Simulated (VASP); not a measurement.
Here is a VASP 6.6.1 calculation.

File INCAR:

```
ALGO = Normal ; EDIFF = 1E-6
ENCUT = 500 ; GGA = PE
GGA_COMPAT = False ; ISIF = 2
ISMEAR = 0 ; LASPH = True
LCHARG = False ; LREAL = False
LWAVE = False ; NBANDS = 19
NELM = 120 ; PREC = Accurate
SIGMA = 0.1
```

File KPOINTS:

```
k-points
0
Gamma
  12 12 8
```

The input POSCAR:

```
Ti
1.0
    3.0950015819      0.0000000000      0.0000000000
   -1.5475007910      2.6803499947      0.0000000000
    0.0000000000      0.0000000000      4.3696688162
Ti
2
Direct
    0.6666666667      0.3333333333      0.2500000000
    0.3333333333      0.6666666667      0.7500000000
```

Potentials or basis: VASP PAW PBE potentials, release 64 (Ti_sv).

The run is started by

```sh
$ cat potpaw_PBE.64/Ti_sv/POTCAR > POTCAR
$ mpirun -np 1 vasp_std > vasp.out
```

(1) Estimate the band gap on the k mesh.

(2) Predict the pressure.

Results:

(1) zero (bands 12 and 13 overlap by 0.96 eV).

(2) -4.0 GPa.

Caveat: the stress differs along the axes, from -7 to 3 GPa.

Cost: the PBE single point behind this (2 atoms in its input) took 61 s of wall time on one MPI rank of Intel Xeon 8481C. The host was shared with other jobs.
